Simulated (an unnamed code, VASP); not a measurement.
# One calculation of SnO2, two programs

```xyz
3
Lattice="1.6171 0.9336 4.8006 -1.6171 0.9336 4.8006 0.0000 -1.8673 4.8006" Properties=species:S:1:pos:R:3 pbc="T T T"
Sn   -0.2000    0.0000    7.2009
O     0.0000    0.0000    3.4157
O     0.0000    0.0000   10.9861
```

Change from the starting cell: all Sn atoms moved -0.200 Å, as atom 1 along Cartesian [1 0 0].

Alike in both runs: task single point; functional LDA; k mesh 12 × 12 × 12; occupations gaussian, width 0.05 eV; no spin polarisation.

|  | VASP | unnamed code |
| --- | --- | --- |
| version | VASP 6.6.1 | unnamed code |
| potentials or method | VASP PAW LDA potentials, release 64 (Sn_d, O) | scalar-relativistic, plane waves, PAW |
| plane-wave cutoff (eV) | 520 | 420 |
| valence electrons in the cell | 26 | 26 |

```tsv
	VASP	unnamed code	unnamed code less VASP
gap on the k mesh at the Fermi level (eV)	1.75	1.75	+0.007
least direct gap on the mesh (eV)	1.84	1.84	+0.001
pressure (GPa)	-4.5	-5.2	-0.73
traceless stress, the component that is largest in VASP (GPa)	3.89	3.78	-0.101
rms of the force components (eV/Å)	1.137	1.095	-0.0415
```

LDA's correlation is that of Perdew and Zunger in VASP and of Perdew and Wang (1992) in the unnamed code. Atom by atom the forces differ by 0.054 eV/Å (rms over components).

Cost of the runs:

- unnamed code: 34 s of wall time on 1 thread of an AMD EPYC (Zen 3), started by `dft run input.yaml --threads 1 --pin off --max-ram 2560MiB --backend cpu --events-out ev --progress --plain --runs-dir out`.

Each run was timed once on a host shared with other jobs, which can slow it. A time includes anything else that the run computed. The unnamed code was a development build. These times show the scale of the cost.
